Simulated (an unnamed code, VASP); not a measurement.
One calculation of AgCl, two programs

```
CELL_PARAMETERS angstrom
0.00000 2.80496 2.80496
2.80496 0.00000 2.80496
2.80496 2.80496 0.00000
ATOMIC_POSITIONS crystal
Ag 0.00000 0.00000 0.00000
Cl 0.50000 0.50000 0.50000
```

Alike in both runs: functional PBE; k mesh 8 × 8 × 8; occupations gaussian, width 0.02 eV; no spin polarisation.

The unnamed code relaxed the structure, and its values are those at the end. VASP's run is a single point on that final structure, the one shown.

|  | VASP | unnamed code |
| --- | --- | --- |
| version | VASP 6.6.1 | unnamed code |
| potentials or method | VASP PAW PBE potentials, release 64 (Ag, Cl) | scalar-relativistic, plane waves |
| plane-wave cutoff (eV) | 500 | 960 |
| valence electrons in the cell | 18 | 26 |

The unnamed code gave:

- gap on the k mesh at the Fermi level (eV): 0.92
- least direct gap on the mesh (eV): 3.08
- pressure (GPa): 0.0

Question: Estimate VASP's values.

Answer: gap on the k mesh at the Fermi level (eV): 0.92; least direct gap on the mesh (eV): 3.08; pressure (GPa): -0.1.

With one functional, cell and mesh, what is left measures potentials, basis and numerics. VASP's potentials hold 18 valence electrons a cell and the unnamed code's 26, so a difference there can come from the potentials and not from the codes.

Time and hardware:

|  | unnamed code | VASP |
| --- | --- | --- |
| wall time | 14 s | not given |
| run on | 1 thread | 1 core |
| processor | Arm Neoverse V1 | Intel Xeon Platinum 8259CL (Skylake/Cascade Lake) |
| launch command | `dft run input.yaml --threads 1 --pin off --max-ram 3072MiB --backend cpu --events-out ev --progress --plain --runs-dir out` | `mpirun -np 1 vasp_std > vasp.out` |

Each time is that of a single run on a shared host, so it is rough. The unnamed code's time covers its whole relaxation, of 3 steps. The unnamed code was a development build.
